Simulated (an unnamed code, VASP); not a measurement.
# MoS2 in VASP and in the unnamed code

```
CELL_PARAMETERS angstrom
3.14000 0.00000 0.00000
-1.57000 2.71932 0.00000
0.00000 0.00000 12.53000
ATOMIC_POSITIONS crystal
Mo 0.33333 0.66667 0.25000
Mo 0.66667 0.33333 0.75000
S 0.33333 0.66667 0.62446
S 0.66667 0.33333 0.12446
S 0.33333 0.66667 0.87554
S 0.66667 0.33333 0.37554
```

Alike in both runs: functional PBE; k mesh 12 × 12 × 3; occupations fermi-dirac, width 0.01 eV; collinear spin.

The unnamed code relaxed the structure, and its values are those at the end. VASP's run is a single point on that final structure, the one shown.

```csv
,VASP,unnamed code
version,VASP 6.6.1,unnamed code
potentials or method,"VASP PAW PBE potentials, release 64 (Mo_sv, S)","plane-wave PAW, scalar-relativistic"
plane-wave cutoff (eV),500,420
valence electrons in the cell,52,52
```

|  | VASP | unnamed code | unnamed code less VASP |
| --- | --- | --- | --- |
| gap on the k mesh at the Fermi level (eV) | 1.01 | 0.99 | -0.014 |
| pressure (GPa) | 3.6 | 3.7 | +0.13 |
| rms of the force components (eV/Å) | 0.006 | 0.000 | -0.0061 |
| net moment per atom (μB) | 0.00 | 0.00 | 0.000 |

The unnamed code's warnings: seeded moment not kept, stress scf threshold loose.

Cost of the runs:

- unnamed code: 100 s of wall time on 1 thread of an Arm Neoverse N1, started by `dft run input.yaml --threads 1 --pin off --max-ram 3072MiB --backend cpu --events-out ev --progress --plain --runs-dir out`.

Each run was timed once on a shared host, so it is rough. The unnamed code's time covers its whole relaxation, of 3 steps. The unnamed code was a development build.
